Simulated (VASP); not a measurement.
# Ag4Hg2S3 (a cell with a defect) in VASP: a series of runs

The runs below take Ag4Hg2S3 (a cell with a defect) through single point, with PBE.

Everything below comes from runs of VASP 6.6.1. Logs are shortened: lines on timing, memory, paths and dates and some standing lists are left out, and cuts for length are marked.

## Step 1: The cell of the first run

The cell holds a defect, 9 atoms: a = 4.105 Å, b = 8.117 Å, c = 6.713 Å, α = 89.59°, β = 106.94°, γ = 90.88°.

## Step 2: Single point, PBE

INCAR reads:

```
PREC = Accurate
ENCUT = 400
EDIFF = 1E-6
ISMEAR = -1
SIGMA = 0.1
LREAL = False
LASPH = True
NELM = 120
ALGO = Normal
ISIF = 2
LWAVE = False
LCHARG = False
GGA = PE
NBANDS = 53
GGA_COMPAT = False
```

KPOINTS reads:

```
regular mesh
0
Gamma
  4 2 3
```

POSCAR reads:

```
Ag4Hg2S3
1.0
    4.1053540000     -0.0315260000      0.0043300000
   -0.0624760000      8.1162900000      0.0110380000
   -1.9622200000      0.0237930000      6.4202430000
Ag Hg S
4 2 3
Direct
    0.6340495191      0.1539688643      0.4209259770
    0.3272739658      0.6627459288      0.0657539776
    0.3798795211      0.8436682333      0.5966476209
    0.6710007207      0.3542571185      0.9231900221
    0.9714554081      0.9864978723      0.0111077781
    0.0148060622      0.5021613125      0.5091386780
    0.2052655170      0.3846270637      0.2387008851
    0.7892825259      0.8811916523      0.2554921696
    0.1890328071      0.1263939264      0.7298233652
```

Potentials or basis: VASP PAW PBE potentials, release 64 (Ag, Hg, S).

On the command line:

```sh
cat potpaw_PBE.64/Ag/POTCAR potpaw_PBE.64/Hg/POTCAR potpaw_PBE.64/S/POTCAR > POTCAR
mpirun -np 1 vasp_std > vasp.out
```

OUTCAR:

```text
PREC = Accurate
   ENCUT = 400
   EDIFF = 1E-6
   ISMEAR = -1
   LREAL = False
   LASPH = True
   NELM = 120
   ISIF = 2
   GGA = PE

 ion  position               nearest neighbor table
   1  0.634  0.154  0.421-   9 2.61   7 2.63   8 2.65   3 3.07   9 3.14   6 3.18   5 3.52   5 3.70

   2  0.327  0.663  0.066-   8 2.62   7 2.64   5 2.99   4 3.18   3 3.53   4 3.57   6 3.70
   3  0.380  0.844  0.597-   9 2.68   8 2.83   1 3.07   6 3.11   5 3.32   2 3.53
   4  0.671  0.354  0.923-   7 2.58   9 2.73   2 3.18   5 3.23   6 3.48   2 3.57   6 3.65
   5  0.971  0.986  0.011-   8 2.16   9 2.56   2 2.99   4 3.23   3 3.32   1 3.52   1 3.70
   6  0.015  0.502  0.509-   7 2.39   3 3.11   1 3.18   4 3.48   4 3.65   2 3.70
   7  0.205  0.385  0.239-   6 2.39   4 2.58   1 2.63   2 2.64
   8  0.789  0.881  0.255-   5 2.16   2 2.62   1 2.65   3 2.83
   9  0.189  0.126  0.730-   5 2.56   1 2.61   3 2.68   4 2.73   1 3.14

  LATTYP: Found a triclinic cell.
 ALAT       =     4.1054773295
 B/A-ratio  =     1.6496518243
 C/A-ratio  =     1.9770022602
 COS(alpha) =     0.0022874836
 COS(beta)  =     0.0153744800
 COS(gamma) =     0.3174412091

  Lattice vectors:

 A1 = (   4.1053540000,  -0.0315260000,   0.0043300000)
 A2 = (   2.1431340000,  -0.0077330000,   6.4245730000)
 A3 = (   0.0624760000,  -8.1162900000,  -0.0110380000)

Analysis of symmetry for initial positions (statically):
=====================================================================
 Subroutine PRICEL returns:
 Original cell was already a primitive cell.

 Routine SETGRP: Setting up the symmetry group for a
 triclinic supercell.

 Subroutine GETGRP returns: Found  1 space group operations
 (whereof  1 operations were pure point group operations)
 out of a pool of  2 trial point group operations.

The static configuration has the point symmetry C_1 .

Analysis of symmetry for dynamics (positions and initial velocities):
=====================================================================
 Subroutine PRICEL returns:
 Original cell was already a primitive cell.

 Routine SETGRP: Setting up the symmetry group for a
 triclinic supercell.

 Subroutine GETGRP returns: Found  1 space group operations
 (whereof  1 operations were pure point group operations)
 out of a pool of  2 trial point group operations.

The dynamic configuration has the point symmetry C_1 .

 Subroutine INISYM returns: Found  1 space group operations
 (whereof  1 operations are pure point group operations),
 and found     1 'primitive' translations

----------------------------------------------------------------------------------------

                                     Primitive cell

  volume of cell :     213.9800

  direct lattice vectors                    reciprocal lattice vectors
     4.105354000 -0.031526000  0.004330000     0.243519479  0.001773307  0.074420329
    -0.062476000  8.116290000  0.011038000     0.000946386  0.123216516 -0.000167388
    -1.962220000  0.023793000  6.420243000    -0.000165864 -0.000213036  0.155707441

  length of vectors
     4.105477329  8.116537960  6.713448712     0.254643410  0.123220264  0.155707675

  position of ions in fractional coordinates (direct lattice)
     0.634049519  0.153968864  0.420925977
     0.327273966  0.662745929  0.065753978
     0.379879521  0.843668233  0.596647621
     0.671000721  0.354257119  0.923190022
     0.971455408  0.986497872  0.011107778
     0.014806062  0.502161313  0.509138678
     0.205265517  0.384627064  0.238700885
     0.789282526  0.881191652  0.255492170
     0.189032807  0.126393926  0.729823365

  ion indices of the primitive-cell ions
   primitive index   ion index
                 1           1
                 2           2
                 3           3
                 4           4
                 5           5
                 6           6
                 7           7
                 8           8
                 9           9

----------------------------------------------------------------------------------------

 KPOINTS: regular mesh

Automatic generation of k-mesh.
 Grid dimensions read from file:
 generate k-points for:    4    2    3

 Generating k-lattice:

  Cartesian coordinates                     Fractional coordinates (reciprocal lattice)
     0.060879870  0.000443327  0.018605082     0.250000000 -0.000000000  0.000000000
     0.000473193  0.061608258 -0.000083694     0.000000000  0.500000000 -0.000000000
    -0.000055288 -0.000071012  0.051902480     0.000000000  0.000000000  0.333333333

  Length of vectors
     0.063660853  0.061610132  0.051902558

  Shift w.r.t. Gamma in fractional coordinates (k-lattice)
     0.000000000  0.000000000  0.000000000

 Subroutine IBZKPT returns following result:
 ===========================================

 Found     14 irreducible k-points:

 Following reciprocal coordinates:
            Coordinates               Weight
  0.000000  0.000000  0.000000      1.000000
  0.250000 -0.000000  0.000000      2.000000
  0.500000 -0.000000  0.000000      1.000000
 -0.000000  0.500000 -0.000000      1.000000
  0.250000  0.500000  0.000000      2.000000
  0.500000  0.500000 -0.000000      1.000000
  0.000000  0.000000  0.333333      2.000000
  0.250000 -0.000000  0.333333      2.000000
  0.500000 -0.000000  0.333333      2.000000
 -0.250000  0.000000  0.333333      2.000000
 -0.000000  0.500000  0.333333      2.000000
  0.250000  0.500000  0.333333      2.000000
  0.500000  0.500000  0.333333      2.000000
 -0.250000  0.500000  0.333333      2.000000
   k-points           NKPTS =     14   k-points in BZ     NKDIM =     14   number of bands    NBANDS=     53
   number of dos      NEDOS =    301   number of ions     NIONS =      9
   total plane-waves  NPLWV =  72576
   dimension x,y,z NGX =    28 NGY =   54 NGZ =   48
   dimension x,y,z NGXF=    56 NGYF=  108 NGZF=   96
   ions per type =               4   2   3
   NGX,Y,Z   is equivalent  to a cutoff of  11.34, 11.06, 11.89 a.u.
   NGXF,Y,Z  is equivalent  to a cutoff of  22.68, 22.12, 23.77 a.u.
 SYSTEM =  unknown system
   PREC   = accura    normal or accurate (medium, high low for compatibility)
   ISTART =      0    job   : 0-new  1-cont  2-samecut
   ICHARG =      2    charge: 1-file 2-atom 10-const
   ISPIN  =      1    spin polarized calculation?
   LNONCOLLINEAR =      F non collinear calculations
   LSORBIT =      F    spin-orbit coupling
   LASPH  =      T    aspherical Exc in radial PAW
   ENCUT  =  400.0 eV  29.40 Ry    5.42 a.u.   6.69 13.24 10.95*2*pi/ulx,y,z
   NELM   =    120;   NELMIN=  2; NELMDL= -5     # of ELM steps
   EDIFF  = 0.1E-05   stopping-criterion for ELM
   LREAL  =      F    real-space projection
[... 7 lines left out ...]
   TEBEG  =    0.0;   TEEND  =   0.0 temperature during run
   PSTRESS=    0.0 pullay stress
   NELECT =      86.0000    total number of electrons
   NUPDOWN=      -1.0000    fix difference up-down
   EMIN   =  10.00;   EMAX   =-10.00  energy-range for DOS
   EFERMI =   0.00;   METHOD = LEGACY
   ISMEAR =    -1;   SIGMA  =   0.10  broadening in eV -4-tet -1-fermi 0-gaus
   EFERMI_NEDOS =   21; number of points for ismear=-14 and -15
   IALGO  =     38    algorithm
   IMIX   =      4    mixing-type and parameters
     AMIX     =   0.40;   BMIX     =  1.00
     AMIX_MAG =   1.60;   BMIX_MAG =  1.00
  volume/ion in A,a.u.               =      23.78       160.45
  Fermi-wavevector in a.u.,A,eV,Ry     =   1.208138  2.283050 19.859034  1.459598
  Thomas-Fermi vector in A             =   2.343755
   LORBIT       =      0    0 simple, 1 ext, 2 COOP (PROOUT), +10 PAW based schemes
   GGA     = PE    functional components
   LHFCALC =     F    Hartree Fock is set to
   AEXX    =    0.0000 exact exchange contribution
   IVDW    =     0    specifies the selected vdW correction
   LEPSILON=     F    determine dielectric tensor
   LRPA    =     F    only Hartree local field effects (RPA)
 non-spin polarized calculation
  energy-cutoff  :      400.00
  volume of cell :      213.98
 maximum number of plane-waves:      3899
 NGX is ok and might be reduce to    28
   NGX = 13   NGY = 27   NGZ = 21

 number of electron      86.0000000 magnetization

 Free energy of the ion-electron system (eV)
  ---------------------------------------------------
  ext. energy  EPLUGINS =         0.00000000
  ---------------------------------------------------
  free energy    TOTEN  =       -21.78144921 eV

  energy without entropy =      -21.74790061  energy(sigma->0) =      -21.76467491

 E-fermi :   3.8247     XC(G=0):  -9.8665

 val. band max:        3.6907522234   @ k =  -0.0000   0.5000  -0.0000
 cond. band min:       4.1697382877   @ k =   0.0000   0.0000   0.3333
 fundamental gap:      0.4789860643
 Fermi energy:         3.8246703244

 k-point     1 :       0.0000    0.0000    0.0000
  band No.  band energies     occupation
      1     -10.0835      2.00000
      2      -9.0857      2.00000
      3      -8.7323      2.00000
      4      -4.3780      2.00000
      5      -4.0093      2.00000
      6      -3.9814      2.00000
[... 45 lines left out ...]
     52       9.4235      0.00000
     53      10.2301      0.00000

 k-point     2 :       0.2500   -0.0000    0.0000
  band No.  band energies     occupation
      1      -9.9826      2.00000
      2      -8.9918      2.00000
      3      -8.6950      2.00000
      4      -4.2978      2.00000
      5      -3.9797      2.00000
      6      -3.9235      2.00000
[... 45 lines left out ...]
     52       8.7797      0.00000
     53       9.3208      0.00000
[... 614 lines left out ...]
     52       8.5298      0.00000
     53       8.8350      0.00000

 k-point    14 :      -0.2500    0.5000    0.3333
  band No.  band energies     occupation
      1      -9.9402      2.00000
      2      -9.0049      2.00000
      3      -8.7522      2.00000
      4      -4.2402      2.00000
      5      -3.9701      2.00000
      6      -3.9160      2.00000
[... 45 lines left out ...]
     52       8.7647      0.00000
     53       9.0076      0.00000

------------------------ aborting loop because EDIFF is reached ----------------------------------------

  FORCE on cell =-STRESS in cart. coord.  units (eV):
  Direction    XX          YY          ZZ          XY          YZ          ZX
  --------------------------------------------------------------------------------------
  -------------------------------------------------------------------------------------
  Total       -0.3411627     -3.2001390      1.0764774     -0.3758199     -0.9631038     -4.6819020
  in kB       -2.5544596    -23.9610746      8.0601360     -2.8139553     -7.2112497    -35.0557915
  external PRESSURE =      -6.1517994 kB  Pullay stress =       0.0000000 kB

 VOLUME and BASIS-vectors are now :
 -----------------------------------------------------------------------------
  energy-cutoff  :      400.00
  volume of cell :      213.98
      direct lattice vectors                 reciprocal lattice vectors
     4.105354000 -0.031526000  0.004330000     0.243519479  0.001773307  0.074420329
    -0.062476000  8.116290000  0.011038000     0.000946386  0.123216516 -0.000167388
    -1.962220000  0.023793000  6.420243000    -0.000165864 -0.000213036  0.155707441

 POSITION                                       TOTAL-FORCE (eV/Angst)
 -----------------------------------------------------------------------------------
      1.76743      1.23968      2.70689        -0.060434      0.214239     -0.016889
      1.17315      5.37028      0.43089         0.229360     -0.448278     -0.053802
      0.33608      6.84968      3.84158        -0.440714     -0.112240      0.135150
      0.92106      2.87606      5.93392        -0.126708     -0.118962     -0.030944
      3.90474      7.97634      0.08641         2.406226      1.987509     -3.344386
     -0.96963      4.08733      3.27440        -0.640018      1.071255      1.787261
      0.35027      3.12095      1.53765         0.834901     -0.567695     -1.538812
      2.68390      7.13320      1.65347        -2.127514     -1.656311      2.533872
     -0.66392      1.03725      4.68786        -0.075099     -0.369517      0.528549
 -----------------------------------------------------------------------------------
    total drift:                               -0.000076     -0.000109     -0.000120

  FREE ENERGIE OF THE ION-ELECTRON SYSTEM (eV)
  ---------------------------------------------------
  free  energy   TOTEN  =       -21.7814492090 eV

  energy  without entropy=      -21.7479006093  energy(sigma->0) =      -21.76467491
```

Wall time 4 min (1 thread of Intel Xeon 8259CL, shared host); peak memory 0.3 GiB.

Results:

* Free energy: -21.7814 eV
* Pressure: -0.6 GPa
* Largest force: 4.574 eV/Å
* Band gap on the k mesh: 0.03 eV

Forces in eV/Å, atoms in the order of the input:
```
Ag  -0.060  0.214 -0.017
Ag   0.229 -0.448 -0.054
Ag  -0.441 -0.112  0.135
Ag  -0.127 -0.119 -0.031
Hg   2.406  1.988 -3.344
Hg  -0.640  1.071  1.787
S    0.835 -0.568 -1.539
S   -2.128 -1.656  2.534
S   -0.075 -0.370  0.529
```

Levels at points of the mesh, in eV from the valence-band top:
```csv
k point,band 39,band 40,band 41,band 42,band 43,band 44,band 45,band 46,band 47,band 48
"(0.00, 0.00, 0.00)",-1.91,-1.45,-1.23,-0.77,-0.60,1.29,1.52,1.93,2.16,3.58
"(0.50, 0.00, 0.00)",-2.19,-1.47,-1.22,-1.04,-0.26,0.74,1.67,1.98,2.64,2.74
"(0.00, 0.50, 0.00)",-1.75,-1.34,-1.00,-0.78,-0.57,0.03,2.01,2.65,3.07,3.18
"(0.50, 0.50, 0.00)",-1.91,-1.42,-1.30,-0.96,-0.23,0.82,1.13,1.93,2.27,3.16
```

Caveat: the smearing spreads over this small gap; spin-orbit coupling is left out, which moves the levels of the heavy elements.

(Part 1 of 2 ends here.)

The gap in the log of VASP goes by the Fermi energy; the results here count the filled bands.